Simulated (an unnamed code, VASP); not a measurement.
# Bi2Te3 in VASP and in the unnamed code

```xyz
5
Lattice="2.1918 1.2654 10.1151 -2.1918 1.2654 10.1151 0.0000 -2.5308 10.1151" Properties=species:S:1:pos:R:3 pbc="T T T"
Bi    0.0000    0.0000   12.1393
Bi    0.0000    0.0000   18.2061
Te    0.0000    0.0000    0.0000
Te    0.0000    0.0000    6.3561
Te    0.0000    0.0000   23.9893
```

Alike in both runs: functional PBE; dispersion D3(BJ); k mesh 6 × 6 × 6; no spin polarisation.

The unnamed code relaxed the structure, and its values are those at the end. VASP's run is a single point on that final structure, the one shown.

|  | VASP | unnamed code |
| --- | --- | --- |
| version | VASP 6.6.1 | unnamed code |
| potentials or method | VASP PAW PBE potentials, release 64 (Bi_d, Te), cutoff 500 eV | plane waves, PAW |
| occupations | gaussian, width 0.01 eV | fixed |
| valence electrons in the cell | 48 | 78 |

The unnamed code gave:

```
pressure (GPa)                     : 0.0
rms of the force components (eV/Å) : 0.003
```

**Question.** Which values does VASP return?

**Answer.** Pressure (GPa): 0.0; rms of the force components (eV/Å): 0.009.

VASP's potentials hold 48 valence electrons a cell and the unnamed code's 78, so a difference there can come from the potentials and not from the codes.

Spin-orbit coupling is off throughout.
